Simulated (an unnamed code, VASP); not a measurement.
# SnO2: VASP beside the unnamed code

The input INCAR:

```
SYSTEM = SnO2
PREC = Accurate
ENCUT = 600
EDIFF = 1E-6
ISMEAR = -1
SIGMA = 0.05
LREAL = .FALSE.
LASPH = .TRUE.
NELM = 60
ALGO = Normal
ISIF = 3
LWAVE = .FALSE.
LCHARG = .FALSE.
GGA = VW
IBRION = 2
NSW = 60
EDIFFG = -0.01
```

Contents of KPOINTS:

```
regular mesh
0
G
  6 6 8
  0 0 0
```

POSCAR

```
SnO2
1.0
    4.7380000000      0.0000000000      0.0000000000
    0.0000000000      4.7380000000      0.0000000000
    0.0000000000      0.0000000000      3.1865000000
Sn O
2 4
Direct
    0.5000000000      0.5000000000      0.5000000000
    0.0000000000      0.0000000000      0.0000000000
    0.8071000000      0.1929000000      0.5000000000
    0.6929000000      0.6929000000      0.0000000000
    0.1929000000      0.8071000000      0.5000000000
    0.3071000000      0.3071000000      0.0000000000
```

Contents of input.yaml:

```yaml
crystal:
  lattice:
    - [4.738, 0.0, 0.0]
    - [0.0, 4.738, 0.0]
    - [0.0, 0.0, 3.1865]
  atoms:
    - { symbol: Sn, position: [0.5, 0.5, 0.5] }
    - { symbol: Sn, position: [0.0, 0.0, 0.0] }
    - { symbol: O, position: [0.8071, 0.1929, 0.5] }
    - { symbol: O, position: [0.6929, 0.6929, 0.0] }
    - { symbol: O, position: [0.1929, 0.8071, 0.5] }
    - { symbol: O, position: [0.3071, 0.3071, 0.0] }
hamiltonian:
  xc: { exchange: slater, correlation: vwn5 }
  pseudopotentials: { kind: paw }
kpoints:
  mp_grid: { grid: [6, 6, 8] }
scf:
  occupations: { method: fermi_dirac, width: 0.05 }
output:
  forces: true
  stress: true
relax:
  f_tol: 0.01
  max_steps: 40
  cell: { stress_tol: 0.05 }
```

Alike in both runs: task relaxation of cell and atoms; functional SVWN5; k mesh 6 × 6 × 8; occupations fermi-dirac, width 0.05 eV; no spin polarisation.

```csv
,VASP,unnamed code
version,VASP 6.6.1,unnamed code
potentials or method,"VASP PAW PBE potentials, release 64 (Sn_d, O)",unnamed-code PAW
plane-wave cutoff (eV),600,420
valence electrons in the cell,52,52
```

```csv
,VASP,unnamed code,unnamed code less VASP
relaxed volume (Å³/atom),11.89,11.85,-0.042
relaxed length of the cell vector where the two differ most in proportion (Å),3.194,3.190,-0.0041
```

VASP's potentials were made for PBE, not for SVWN5.

Noted on the unnamed code's run: Pulay correction over one GPa; the plane-wave basis is chosen anew once the cell has moved, so the energies of steps on either side of that aren't comparable.

Time and hardware:

|  | VASP | unnamed code |
| --- | --- | --- |
| wall time | not given | 14 s |
| run on | 1 core | 2 threads |
| processor | Intel Xeon 8259CL | Arm Neoverse V2 |
| launch command | `mpirun -np 1 vasp_std > vasp.out` | `dft run input.yaml --threads 2 --pin off --max-ram 5120MiB --backend cpu --events-out ev --progress --plain --runs-dir out` |

Each time is that of a single run on a shared host, so it is rough. The unnamed code's time covers its whole relaxation, of 7 steps. The unnamed code was a development build. These times show the scale of the cost.
